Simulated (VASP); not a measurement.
Set up this calculation in VASP 6.6.1, as the native input.

| Item | Value |
| --- | --- |
| Task | single point |
| Functional | PBE |
| Potentials or basis | VASP PAW PBE potentials, release 64 (Sn_d, Bi_d, O) |
| Cutoff | 520 eV |
| k mesh | 6 × 6 × 4 |
| Occupations | gaussian, width 0.1 eV |
| Spin | no spin polarisation |
| Dipole correction | no |
| Further INCAR settings | ALGO = Normal; EDIFF = 1e-06; NBANDS = 40 |

The structure of Sn2Bi2O lies in POSCAR:

```
Sn2Bi2O
1.0
    4.6867328100      0.0000000000      0.0000000000
   -2.3433664100      4.0588296800      0.0000000000
    0.0000000000      0.0000000000      7.2125585700
Sn Bi O
2 2 1
Direct
    0.3333333300      0.6666666700      0.9482749700
    0.6666666700      0.3333333300      0.0517250300
    0.3333333300      0.6666666700      0.4739228700
    0.6666666700      0.3333333300      0.5260771300
    0.0000000000      0.0000000000      0.5000000000
```

The cell was generated, and may not be a known phase.

The input as run:

INCAR

```
SYSTEM = Sn2Bi2O
PREC = Accurate ; ENCUT = 520
EDIFF = 1E-6 ; ISMEAR = 0
SIGMA = 0.1 ; LREAL = .FALSE.
LASPH = .TRUE. ; NELM = 80
ALGO = Normal ; ISIF = 2
LWAVE = .FALSE. ; LCHARG = .TRUE.
GGA = PE ; LELF = .TRUE.
LVHAR = .TRUE. ; NBANDS = 40
```

KPOINTS

```
Automatic mesh
0
G
  6 6 4
  0 0 0
```

Potentials or basis: VASP PAW PBE potentials, release 64 (Sn_d, Bi_d, O).

The run is started by

```sh
$ cat potpaw_PBE.64/Sn_d/POTCAR potpaw_PBE.64/Bi_d/POTCAR potpaw_PBE.64/O/POTCAR > POTCAR
$ mpirun -np 1 vasp_std > vasp.out
```

Results of the run:

```yaml
Pressure: 8.2 GPa
Largest_force: 0.891 eV/Å
Band_gap_on_the_k_mesh: zero (bands 32 and 33 overlap by 1.04 eV)
```

Caveat: the stress differs along the axes, from -4 to 14 GPa; spin-orbit coupling is left out, which moves the levels of the heavy elements.

Run time: 110 s on 1 thread of Intel(R) Xeon(R) Platinum 8375C CPU @ 2.90GHz (Ice Lake), with other jobs on the host, peak memory 0.32 GiB.
